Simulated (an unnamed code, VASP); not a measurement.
One calculation of Cd5Te3Se2, two programs

The input INCAR:

```
SYSTEM = Cd5Te3Se2
PREC     = Accurate       ! precision mode
ENCUT    = 500            ! plane-wave cutoff, eV
EDIFF    = 1E-6           ! SCF threshold, eV
ISMEAR   = 0              ! smearing method
SIGMA    = 0.1            ! smearing width, eV
LREAL    = .False.        ! projectors in reciprocal space
LASPH    = .True.         ! aspherical terms in the spheres
NELM     = 120            ! most SCF steps
ALGO     = Normal         ! electronic algorithm
ISIF     = 2              ! what is computed and relaxed
LWAVE    = .False.        ! write WAVECAR
LCHARG   = .False.        ! write CHGCAR
GGA      = PE             ! functional
NBANDS   = 56             ! bands
GGA_COMPAT= .False.
```

The input KPOINTS:

```
regular mesh
0
Gamma
  6 6 6
  0 0 0
```

The input POSCAR:

```
Cd5Te3Se2
1.0
   -2.2821092000      2.2821092000     16.0888743000
    2.2821092000     -2.2821092000     16.0888743000
    2.2821092000      2.2821092000    -16.0888743000
Cd Te Se
5 3 2
Direct
    0.8943750000      0.8943750000      0.0000000000
    0.5000000000      0.5000000000      0.0000000000
    0.1056250000      0.1056250000      0.0000000000
    0.6973460000      0.6973460000      0.0000000000
    0.3026540000      0.3026540000      0.0000000000
    0.5528620000      0.0528620000      0.5000000000
    0.7500000000      0.2500000000      0.5000000000
    0.9471380000      0.4471380000      0.5000000000
    0.1514560000      0.6514560000      0.5000000000
    0.3485440000      0.8485440000      0.5000000000
```

Input for the unnamed code:

```yaml
crystal:
  lattice:
    - [-2.2821092, 2.2821092, 16.0888743]
    - [2.2821092, -2.2821092, 16.0888743]
    - [2.2821092, 2.2821092, -16.0888743]
  atoms:
    - { symbol: Cd, position: [0.894375, 0.894375, 0.0] }
    - { symbol: Cd, position: [0.5, 0.5, 0.0] }
    - { symbol: Cd, position: [0.105625, 0.105625, 0.0] }
    - { symbol: Cd, position: [0.697346, 0.697346, 0.0] }
    - { symbol: Cd, position: [0.302654, 0.302654, 0.0] }
    - { symbol: Te, position: [0.552862, 0.052862, 0.5] }
    - { symbol: Te, position: [0.75, 0.25, 0.5] }
    - { symbol: Te, position: [0.947138, 0.447138, 0.5] }
    - { symbol: Se, position: [0.151456, 0.651456, 0.5] }
    - { symbol: Se, position: [0.348544, 0.848544, 0.5] }
basis:
  ecutwfc: 420
kpoints:
  mp_grid: { grid: [6, 6, 6] }
hamiltonian:
  xc: pbe
scf:
  occupations: { method: gaussian, width: 0.1 }
  lower_state_search: "off"
output:
  forces: true
  stress: true
  eigenvalues: true
```

Alike in both runs: task single point; functional PBE; k mesh 6 × 6 × 6; occupations gaussian, width 0.1 eV; no spin polarisation.

```csv
,VASP,unnamed code
version,VASP 6.6.1,unnamed code
potentials or method,"VASP PAW PBE potentials, release 64 (Cd, Te, Se)","scalar-relativistic, plane waves, PAW"
plane-wave cutoff (eV),500,420
valence electrons in the cell,90,180
```

VASP gave:

* gap on the k mesh at the Fermi level (eV): 0.42
* least direct gap on the mesh (eV): 0.42
* pressure (GPa): 0.2

Q: Which values does the unnamed code return?

A: gap on the k mesh at the Fermi level (eV): 0.43; least direct gap on the mesh (eV): 0.43; pressure (GPa): 0.0.

The functional is the same, so the differences come from potentials, cutoffs and numerics. VASP's potentials hold 90 valence electrons a cell and the unnamed code's 180, so a difference there can come from the potentials and not from the codes.

Neither program's run includes spin-orbit coupling.

Run times:

- unnamed code: 45 s of wall time on 4 threads of an Arm Neoverse N1, started by `dft run input.yaml --threads 4 --pin off --max-ram 8192MiB --backend cpu --events-out ev --progress --plain --runs-dir out`.

Each time is that of a single run on a host shared with other jobs, which can slow it. A time includes anything else that the run computed. The unnamed code was a development build.
